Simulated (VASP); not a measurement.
**NiO: elastic constants with PBEsol+U**

Crystal: NiO.

```
Ni O
1.0
     0.00000    2.02872    2.02872
     2.02872    0.00000    2.02872
     2.02872    2.02872    0.00000
Ni O
1 1
Direct
  0.00000 0.00000 0.00000
  0.50000 0.50000 0.50000
```

```
Program                   : VASP 6.6.1
Task                      : elastic constants
Functional                : PBEsol
Potentials or basis       : VASP PAW PBE potentials, release 64 (Ni, O)
Cutoff                    : 600 eV
k mesh                    : 9 × 9 × 9
Occupations               : gaussian, width 0.1 eV
Spin                      : collinear spin, ferromagnetic start
Starting moments          : [1.0, 0.0] μB
Hubbard terms             : Ni d U = 2.0 eV
Dipole correction         : no
Ions in elastic constants : relaxed
Further INCAR settings    : ALGO = Normal; EDIFF = 1e-08; IBRION = 6; POTIM = 0.015; NSW = 1; ISIF = 3
```

```
Net moment                                              : 1.97 μB per cell
Site moments                                            : Ni +1.64; O +0.30 μB
Valence electrons inside the program's atomic spheres   : Ni 9.17; O 5.03
Elastic constants C11, C12, C44                         : 492, 174, 67 GPa
Voigt bulk modulus                                      : 280 GPa
Highest phonon frequency at Γ, LO-TO splitting left out : 311 cm⁻¹
```

Phonon frequencies in cm⁻¹ (negative: imaginary):
```
              q point        frequencies
(0.000, 0.000, 0.000)  0 0 0 311 311 311
```

Elastic tensor in Voigt notation (GPa, in the Cartesian axes of the cell as first typed):
```
492 174 174   0   0   0
174 492 174   0   0   0
174 174 492   0   0   0
  0   0   0  67   0   0
  0   0   0   0  67   0
  0   0   0   0   0  67
```

Eigenvalues of the final occupation matrices:
```csv
site,spin,trace,eigenvalues
site 1 d,1,4.97,0.97 0.97 0.97 1.03 1.03
site 1 d,2,3.36,0.23 0.23 0.97 0.97 0.97
```

Clamped-ion elastic tensor (GPa):
```
492 174 174   0   0   0
174 492 174   0   0   0
174 174 492   0   0   0
  0   0   0  67   0   0
  0   0   0   0  67   0
  0   0   0   0   0  67
```

Wall time 5.2 min on 1 thread of Intel(R) Xeon(R) 6975P-C (Granite Rapids) (shared host), peak memory 0.29 GiB.

Note on the elastic constants: the cell is under a pressure of 16.8 GPa, the mean of the first three numbers on OUTCAR's first "in kB" line. With IBRION = 6, VASP's tables follow a convention in which the nine constants of the upper-left block (C11, C12, …, C33) lack the cell's pressure, while stability, moduli and sound speeds follow from the slopes of stress against strain, which include it. So 16.8 GPa was added to those nine, and the others, such as C44, are unchanged. That makes C11 492 GPa in place of 475, and the Voigt bulk modulus 280 GPa in place of 263.

Caveat: the cell is under stress, which shifts elastic constants; the PAW data sets were made with another functional, which shifts forces and pressure a little; a cell with one magnetic atom can't hold antiferromagnetic order, which such compounds often take. The state reached can hang on the start; a lower one may exist.
